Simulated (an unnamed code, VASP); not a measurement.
## Ba: VASP beside the unnamed code

File INCAR:

```
  ALGO = Normal
  EDIFF = 1E-6
  ENCUT = 500
  GGA = PE
  GGA_COMPAT = F
  ISIF = 2
  ISMEAR = 0
  IVDW = 12
  LASPH = T
  LCHARG = T
  LELF = T
  LREAL = F
  LVHAR = T
  LWAVE = F
  NBANDS = 11
  NELM = 120
  PREC = Accurate
  SIGMA = 0.1
```

Contents of KPOINTS:

```
k-points
0
Gamma
  6 6 6
```

Contents of POSCAR:

```
Ba
1.0
   -2.5000000000      2.5000000000      2.5000000000
    2.5000000000     -2.5000000000      2.5000000000
    2.5000000000      2.5000000000     -2.5000000000
Ba
1
Direct
    0.0000000000      0.0000000000      0.0000000000
```

Input for the unnamed code:

```yaml
crystal:
  lattice:
    - [-2.5, 2.5, 2.5]
    - [2.5, -2.5, 2.5]
    - [2.5, 2.5, -2.5]
  atoms:
    - { symbol: Ba, position: [0.0, 0.0, 0.0] }
basis:
  ecutwfc: 420
kpoints:
  mp_grid: { grid: [6, 6, 6] }
hamiltonian:
  xc: pbe
  dispersion: d3bj
scf:
  occupations: { method: gaussian, width: 0.1 }
output:
  forces: true
  stress: true
  eigenvalues: true
```

Alike in both runs: task single point; functional PBE; dispersion D3(BJ); k mesh 6 × 6 × 6; occupations gaussian, width 0.1 eV; no spin polarisation.

```csv
,VASP,unnamed code
version,VASP 6.6.1,unnamed code
potentials or method,"VASP PAW PBE potentials, release 64 (Ba_sv)","scalar-relativistic, plane waves, PAW"
plane-wave cutoff (eV),500,420
valence electrons in the cell,10,10
```

The unnamed code gave:

```
gap on the k mesh at the Fermi level (eV) : none
pressure (GPa)                            : -0.3
```

Task: What did VASP give for the same quantities?

Result: gap on the k mesh at the Fermi level (eV): none; pressure (GPa): -0.2.

A gap of «none» marks a metal or a gap that the smearing closes.

Spin-orbit coupling is off throughout.

Time and hardware:

|  | VASP | unnamed code |
| --- | --- | --- |
| wall time | not given | 0.81 s |
| run on | 1 core | 1 thread |
| processor | Intel Xeon 8259CL | Arm Neoverse V2 |
| launch command | `mpirun -np 1 vasp_std > vasp.out` | `dft run input.yaml --threads 1 --pin off --max-ram 2560MiB --backend cpu --events-out ev --progress --plain --runs-dir out` |

Each run was timed once on a host shared with other jobs, which can slow it. A time includes anything else that the run computed. The unnamed code was a development build. These times show the scale of the cost.
